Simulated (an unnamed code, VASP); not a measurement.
## Ta2N: VASP beside the unnamed code

INCAR

```
PREC = Accurate ; ENCUT = 520
EDIFF = 1E-6 ; ISMEAR = 0
SIGMA = 0.1 ; LREAL = False
LASPH = True ; NELM = 120
ALGO = Normal ; ISIF = 2
LWAVE = False ; LCHARG = True
LDIPOL = True ; IDIPOL = 3
DIPOL = 0.5 0.5 0.408 ; GGA = PE
IVDW = 12 ; LELF = True
LVHAR = True ; LVACPOTAV = True
NBANDS = 36 ; GGA_COMPAT = False
NELMDL = -8
```

File KPOINTS:

```
Automatic mesh
0
Gamma
  12 12 1
```

Contents of POSCAR:

```
Ta2N
1.0
    3.0708587880      0.0000000000      0.0000000000
   -1.5354293940      2.6594417218      0.0000000000
    0.0000000000      0.0000000000     22.2140390720
Ta N
4 2
Direct
    0.3333333333      0.6666666667      0.3086795478
    0.6666666667      0.3333333333      0.2025745964
    0.5000000000      1.3333333333      0.6128574379
    0.8333333333      1.0000000000      0.5067524865
    0.0000000000      0.0000000000      0.2556270721
    0.1666666667      0.6666666667      0.5598049622
```

Input for the unnamed code:

```yaml
crystal:
  lattice:
    - [3.070858788, 0.0, 0.0]
    - [-1.535429394, 2.6594417218, 0.0]
    - [0.0, 0.0, 22.214039072]
  atoms:
    - { symbol: Ta, position: [0.3333333333, 0.6666666667, 0.3086795478] }
    - { symbol: Ta, position: [0.6666666667, 0.3333333333, 0.2025745964] }
    - { symbol: "N", position: [0.0, 0.0, 0.2556270721] }
    - { symbol: Ta, position: [0.5, 1.3333333333, 0.6128574379] }
    - { symbol: Ta, position: [0.8333333333, 1.0, 0.5067524865] }
    - { symbol: "N", position: [0.1666666667, 0.6666666667, 0.5598049622] }
basis:
  ecutwfc: 420
kpoints:
  mp_grid: { grid: [12, 12, 1] }
hamiltonian:
  xc: pbe
  pseudopotentials: { kind: paw, paw: { folder: soft_1 } }
  dispersion: d3bj
scf:
  occupations: { method: gaussian, width: 0.1 }
output:
  forces: true
  eigenvalues: true
efield:
  axis: 3
  dipole_correction: true
  ramp_width: 0.04
```

Alike in both runs: task single point; functional PBE; dispersion D3(BJ); k mesh 12 × 12 × 1; occupations gaussian, width 0.1 eV; no spin polarisation.

```csv
,VASP,unnamed code
version,VASP 6.6.1,unnamed code
potentials or method,"VASP PAW PBE potentials, release 64 (Ta_pv, N)","scalar-relativistic, plane waves, PAW"
plane-wave cutoff (eV),520,420
valence electrons in the cell,54,62
```

|  | VASP | unnamed code | unnamed code less VASP |
| --- | --- | --- | --- |
| gap on the k mesh at the Fermi level (eV) | none | none | - |
| rms of the force components (eV/Å) | 0.204 | 0.188 | -0.0168 |
| work function, face that differs most (eV) | 4.81 | 4.81 | +0.001 |

A gap of «none» marks a metal or a gap that the smearing closes. VASP's potentials hold 54 valence electrons a cell and the unnamed code's 62, so a difference there can come from the potentials and not from the codes.

Spin-orbit coupling is off throughout.

Run times:

|  | VASP | unnamed code |
| --- | --- | --- |
| wall time | not given | 34 s |
| run on | 1 core | 1 thread |
| processor | virtual AMD Turin | Intel Xeon 6975P-C (Granite Rapids) |
| launch command | `mpirun -np 1 vasp_std > vasp.out` | `dft run input.yaml --threads 1 --pin off --max-ram 3072MiB --backend cpu --events-out ev --progress --plain --runs-dir out` |

Each time is that of a single run on a host shared with other jobs, which can slow it. A time includes anything else that the run computed. The unnamed code was a development build. These times show the scale of the cost.
